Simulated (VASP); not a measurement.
# Ta2Si3 (P-62m) in VASP: relaxation of cell and atoms with PBE

Aim: the relaxation of cell and atoms of Ta2Si3 with PBE.

All numbers are computed with VASP 6.6.1; they aren't measurements. Logs are shortened: lines on timing, memory, paths and dates and some standing lists are left out, and cuts for length are marked.

### 1 The cell of the first run

Symmetry: P-62m, No. 189, hexagonal system. The conventional cell has a = 5.142 Å, b = 5.142 Å, c = 3.761 Å, α = 90.00°, β = 90.00°, γ = 120.00°. Ta (site symmetry -6) has 6 Si at 2.65 Å and 3 Ta at 2.97 Å within 3.5 Å. Within 3.3 Å of Si (site symmetry m2m) lie 6 Si at 2.51 to 3.22 Å and 4 Ta at 2.65 Å.

The cell was generated, and may not be a known phase.

### 2 Relaxation of cell and atoms, PBE

INCAR reads:

```
PREC = Accurate
ENCUT = 500
EDIFF = 1E-7
ISMEAR = 0
SIGMA = 0.1
LREAL = F
LASPH = T
NELM = 120
ALGO = Normal
ISIF = 3
LWAVE = F
LCHARG = F
GGA = PE
IBRION = 2
NSW = 100
EDIFFG = -0.01
GGA_COMPAT = F
NELMIN = 4
```

KPOINTS reads:

```
Automatic mesh
0
Gamma
  12 12 10
```

POSCAR reads:

```
Ta2Si3
1.0
    5.1415340975      0.0000000000      0.0000000000
   -2.5707670487      4.4526991428      0.0000000000
    0.0000000000      0.0000000000      3.7613741519
Ta Si
2 3
Direct
    0.3333333333      0.6666666667      0.0000000000
    0.6666666667      0.3333333333      0.0000000000
    0.2815721516      0.2815721516      0.5000000000
    0.7184278484      0.0000000000      0.5000000000
    0.0000000000      0.7184278484      0.5000000000
```

Potentials or basis: VASP PAW PBE potentials, release 64 (Ta_pv, Si).

Launch:

```sh
cat potpaw_PBE.64/Ta_pv/POTCAR potpaw_PBE.64/Si/POTCAR > POTCAR
mpirun -np 1 vasp_std > vasp.out
```

OUTCAR:

```text
PREC = Accurate
   ENCUT = 500
   EDIFF = 1E-7
   ISMEAR = 0
   LREAL = F
   LASPH = T
   NELM = 120
   ISIF = 3
   GGA = PE
   IBRION = 2
   NSW = 100
   EDIFFG = -0.01
   NELMIN = 4

 ion  position               nearest neighbor table
   1  0.333  0.667  0.000-   5 2.65   5 2.65   4 2.65   4 2.65   3 2.65   3 2.65   2 2.97   2 2.97
                             2 2.97
   2  0.667  0.333  0.000-   4 2.65   4 2.65   5 2.65   5 2.65   3 2.65   3 2.65   1 2.97   1 2.97
                             1 2.97
   3  0.282  0.282  0.500-   5 2.51   4 2.51   1 2.65   1 2.65   2 2.65   2 2.65
   4  0.718  0.000  0.500-   5 2.51   3 2.51   2 2.65   2 2.65   1 2.65   1 2.65
   5  0.000  0.718  0.500-   3 2.51   4 2.51   1 2.65   1 2.65   2 2.65   2 2.65

  LATTYP: Found a hexagonal cell.
 ALAT       =     5.1415340975
 C/A-ratio  =     0.7315665093

  Lattice vectors:

 A1 = (   5.1415340975,   0.0000000000,   0.0000000000)
 A2 = (  -2.5707670487,   4.4526991428,   0.0000000000)
 A3 = (   0.0000000000,   0.0000000000,   3.7613741519)

Analysis of symmetry for initial positions (statically):
=====================================================================
 Subroutine PRICEL returns:
 Original cell was already a primitive cell.

 Routine SETGRP: Setting up the symmetry group for a
 hexagonal supercell.

 Subroutine GETGRP returns: Found 12 space group operations
 (whereof 12 operations were pure point group operations)
 out of a pool of 24 trial point group operations.

The static configuration has the point symmetry D_3h.

Analysis of symmetry for dynamics (positions and initial velocities):
=====================================================================
 Subroutine PRICEL returns:
 Original cell was already a primitive cell.

 Routine SETGRP: Setting up the symmetry group for a
 hexagonal supercell.

 Subroutine GETGRP returns: Found 12 space group operations
 (whereof 12 operations were pure point group operations)
 out of a pool of 24 trial point group operations.

The dynamic configuration has the point symmetry D_3h.

 Subroutine INISYM returns: Found 12 space group operations
 (whereof 12 operations are pure point group operations),
 and found     1 'primitive' translations

----------------------------------------------------------------------------------------

                                     Primitive cell
[... 98 lines left out ...]
   LREAL  =      F    real-space projection
   EDIFFG = -.1E-01   stopping-criterion for IOM
   NSW    =    100    number of steps for IOM
   IBRION =      2    ionic relax: 0-MD 1-quasi-New 2-CG
   NFREE  =      1    steps in history (QN), initial steepest desc. (CG)
   ISIF   =      3    stress and relaxation
   ISYM   =      2    0-nonsym 1-usesym 2-fastsym
   POTIM  = 0.5000    time-step for ionic-motion
   TEBEG  =    0.0;   TEEND  =   0.0 temperature during run
   PSTRESS=    0.0 pullay stress
   NELECT =      34.0000    total number of electrons
   NUPDOWN=      -1.0000    fix difference up-down
   EMIN   =  10.00;   EMAX   =-10.00  energy-range for DOS
   EFERMI =   0.00;   METHOD = LEGACY
   ISMEAR =     0;   SIGMA  =   0.10  broadening in eV -4-tet -1-fermi 0-gaus
   EFERMI_NEDOS =   21; number of points for ismear=-14 and -15
   IALGO  =     38    algorithm
   IMIX   =      4    mixing-type and parameters
     AMIX     =   0.40;   BMIX     =  1.00
     AMIX_MAG =   1.60;   BMIX_MAG =  1.00
  volume/ion in A,a.u.               =      17.22       116.22
  Fermi-wavevector in a.u.,A,eV,Ry     =   1.201011  2.269581 19.625412  1.442427
  Thomas-Fermi vector in A             =   2.336831
   LORBIT       =      0    0 simple, 1 ext, 2 COOP (PROOUT), +10 PAW based schemes
   GGA     = PE    functional components
   LHFCALC =     F    Hartree Fock is set to
   AEXX    =    0.0000 exact exchange contribution
   IVDW    =     0    specifies the selected vdW correction
   LEPSILON=     F    determine dielectric tensor
   LRPA    =     F    only Hartree local field effects (RPA)
 conjugate gradient relaxation of ions
 non-spin polarized calculation
 Gauss-broadening in eV      SIGMA  =   0.10
  energy-cutoff  :      500.00
  volume of cell :       86.11
 maximum number of plane-waves:      2207
 NGX is ok and might be reduce to    40

--------------------------------------- Ionic step        1  -------------------------------------------

 number of electron      33.9999999 magnetization

 Free energy of the ion-electron system (eV)
  ---------------------------------------------------
  ext. energy  EPLUGINS =         0.00000000
  ---------------------------------------------------
  free energy    TOTEN  =       -39.43721131 eV

  energy without entropy =      -39.41709409  energy(sigma->0) =      -39.42715270

------------------------ aborting loop because EDIFF is reached ----------------------------------------

  FORCE on cell =-STRESS in cart. coord.  units (eV):
  Direction    XX          YY          ZZ          XY          YZ          ZX
  --------------------------------------------------------------------------------------
  -------------------------------------------------------------------------------------
  Total        0.3527334      0.3527334     -0.5883849      0.0000000      0.0000000      0.0000000
  in kB        6.5628815      6.5628815    -10.9473618      0.0000000      0.0000000      0.0000000
  external PRESSURE =       0.7261337 kB  Pullay stress =       0.0000000 kB
[... 221 lines left out ...]
--------------------------------------- Ionic step        7  -------------------------------------------

 number of electron      33.9999997 magnetization

 Free energy of the ion-electron system (eV)
  ---------------------------------------------------
  ext. energy  EPLUGINS =         0.00000000
  ---------------------------------------------------
  free energy    TOTEN  =       -39.44261481 eV

  energy without entropy =      -39.42230686  energy(sigma->0) =      -39.43246083

 E-fermi :   6.7538     XC(G=0): -11.3292

 val. band max:        6.7504778325   @ k =   0.5000   0.0000   0.4000
 cond. band min:       6.7606650024   @ k =   0.4167   0.1667   0.4000
 fundamental gap:      0.0101871699
 Fermi energy:         6.7538354401

 k-point     1 :       0.0000    0.0000    0.0000
  band No.  band energies     occupation
      1     -27.4456      2.00000
      2     -27.4456      2.00000
      3     -27.3203      2.00000
      4     -27.2280      2.00000
      5     -27.0850      2.00000
      6     -27.0850      2.00000
[... 565 lines left out ...]
     20       8.6859      0.00000
     21       9.1990      0.00000

 [... further k-points ...]
[... 5 lines left out ...]
  --------------------------------------------------------------------------------------
  -------------------------------------------------------------------------------------
  Total       -0.0052970     -0.0052970     -0.0001946     -0.0000000     -0.0000000      0.0000000
  in kB       -0.0984782     -0.0984782     -0.0036175     -0.0000000     -0.0000000      0.0000000
  external PRESSURE =      -0.0668580 kB  Pullay stress =       0.0000000 kB
[... 20 lines left out ...]
  FREE ENERGIE OF THE ION-ELECTRON SYSTEM (eV)
  ---------------------------------------------------
  free  energy   TOTEN  =       -39.4426148075 eV

  energy  without entropy=      -39.4223068594  energy(sigma->0) =      -39.43246083

 reached required accuracy - stopping structural energy minimisation
```

CONTCAR:

```text
Ta2Si3
   1.00000000000000
     5.1736096569310392    0.0000000000003601    0.0000000000000000
    -2.5868048284148961    4.4804773921065966    0.0000000000000000
     0.0000000000000000    0.0000000000000000    3.7177815557558342
  Ta              Si
     2     3
Direct
     0.3333333332999970    0.6666666667000030    0.0000000000000000
     0.6666666667000030    0.3333333332999970    0.0000000000000000
     0.2807613798748177    0.2807613798748177    0.5000000000000000
     0.7192386201251822    0.0000000000000000    0.5000000000000000
     0.0000000000000000    0.7192386201251822    0.5000000000000000

  0.00000000E+00  0.00000000E+00  0.00000000E+00
  0.00000000E+00  0.00000000E+00  0.00000000E+00
  0.00000000E+00  0.00000000E+00  0.00000000E+00
  0.00000000E+00  0.00000000E+00  0.00000000E+00
  0.00000000E+00  0.00000000E+00  0.00000000E+00
```

It took 18 min on 1 thread of Oxide Virtual Turin-like, shared host; peak memory 0.3 GiB.

What came out:

| Property | Result |
| --- | --- |
| Free energy | -39.4426 eV |
| Relaxed volume | 17.24 Å³/atom |
| Relaxed cell | a = 5.174 Å, b = 5.174 Å, c = 3.718 Å, α = 90.00°, β = 90.00°, γ = 120.00° |
| Space group after relaxing (to 0.1 Å) | P-62m (No. 189) |
| Energy gained by relaxing | 1.1 meV/atom |
| Ionic steps | 7 |
| Pressure after relaxing | 0.0 GPa |
| Largest force after relaxing | 0.004 eV/Å |
| Band gap on the k mesh | zero (bands 17 and 18 overlap by 0.63 eV) |

Forces on the atoms (eV/Å):
```
Ta   0.000  0.000  0.000
Ta   0.000  0.000  0.000
Si  -0.002 -0.003  0.000
Si   0.004  0.000  0.000
Si  -0.002  0.003  0.000
```

The path:
| step | energy change (eV) | largest force (eV/Å) | pressure (GPa) | volume (Å³) |
| --- | --- | --- | --- | --- |
| 1 | 0.0000 | 0.0208 | 0.07 | 86.11 |
| 2 | -0.0040 | 0.0263 | -0.02 | 86.21 |
| 3 | -0.0048 | 0.0577 | -0.07 | 86.27 |
| 4 | -0.0053 | 0.0322 | 0.04 | 86.18 |
| 5 | -0.0054 | 0.0134 | 0.13 | 86.11 |
| 6 | -0.0053 | 0.0134 | -0.24 | 86.31 |
| 7 | -0.0054 | 0.0037 | -0.01 | 86.18 |

Final structure:
```cif
data_structure
_symmetry_space_group_name_H-M 'P 1'
_symmetry_Int_Tables_number 1
_cell_length_a 5.1736
_cell_length_b 5.1736
_cell_length_c 3.7178
_cell_angle_alpha 90.000
_cell_angle_beta 90.000
_cell_angle_gamma 120.000
_cell_volume 86.18
loop_
_atom_site_label
_atom_site_type_symbol
_atom_site_fract_x
_atom_site_fract_y
_atom_site_fract_z
_atom_site_occupancy
Ta1 Ta 0.33333 0.66667 0.00000 1
Ta2 Ta 0.66667 0.33333 0.00000 1
Si1 Si 0.28076 0.28076 0.50000 1
Si2 Si 0.71924 0.00000 0.50000 1
Si3 Si 0.00000 0.71924 0.50000 1
```

Levels at points of the mesh, in eV from the Fermi level:
```tsv
k point	band 13	band 14	band 15	band 16	band 17	band 18	band 19	band 20	band 21
(0.00, 0.00, 0.00)	-3.12	-1.95	-1.37	-1.37	-0.51	0.93	0.93	1.10	1.10
(0.50, 0.00, 0.00)	-1.77	-1.65	-1.17	-0.35	-0.26	0.68	1.35	2.02	2.86
(0.00, 0.00, 0.50)	-3.07	-2.19	-2.19	-0.39	0.21	0.21	1.72	2.78	3.20
(0.50, 0.00, 0.50)	-2.76	-1.05	-1.01	-0.93	0.04	0.40	1.18	1.86	2.22
```

Caveat: spin-orbit coupling is left out, which moves the levels of the heavy elements.
